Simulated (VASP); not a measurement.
A run of VASP 6.6.1 is set up as follows.

The input INCAR:

```
  PREC = Accurate
  ENCUT = 500
  EDIFF = 1E-6
  ISMEAR = 0
  SIGMA = 0.15
  LREAL = F
  LASPH = T
  NELM = 120
  ALGO = Normal
  ISIF = 2
  LWAVE = F
  LCHARG = T
  GGA = PE
  LELF = T
  LVHAR = T
  NBANDS = 26
  GGA_COMPAT = F
```

Contents of KPOINTS:

```
Automatic mesh
0
Gamma
  4 4 4
```

The input POSCAR:

```
Ga2SiS
1.0
   -3.6889363127      2.1310941093      2.7405960260
    3.6889363127     -2.1310941093      2.7405960260
    3.6889363127      2.1310941093     -2.7405960260
Ga Si S
2 1 1
Direct
    0.9431151979      0.2319428030      0.2888276051
    0.9431151979      0.6542875928      0.7111723949
    0.5927883403      0.5927883403      0.0000000000
    0.1700630838      0.1700630838      0.0000000000
```

Potentials or basis: VASP PAW PBE potentials, release 64 (Ga_d, Si, S).

Run with:

```sh
$ cat potpaw_PBE.64/Ga_d/POTCAR potpaw_PBE.64/Si/POTCAR potpaw_PBE.64/S/POTCAR > POTCAR
$ mpirun -np 1 vasp_std > vasp.out
```

Task: What does it give for the largest force?

Result: 0.090 eV/Å.

Task: What does it give for the pressure?

Result: 0.0 GPa.

Task: Estimate the band gap on the k mesh.

Result: Zero (bands 18 and 19 overlap by 0.80 eV).

Forces in eV/Å, atoms in the order of the input:
```
Ga  -0.009  0.000  0.004
Ga   0.009  0.000  0.004
Si   0.000  0.000 -0.090
S    0.000  0.000  0.083
```

Caveat: the k points lie up to 0.43 Å⁻¹ apart, too coarse for converged energies and pressures of a metal.

Time and hardware: the PBE single point behind this (4 atoms in its input) took 45 s of wall time on one MPI rank of Intel Xeon 8481C. The host was shared with other jobs, which can slow a run.
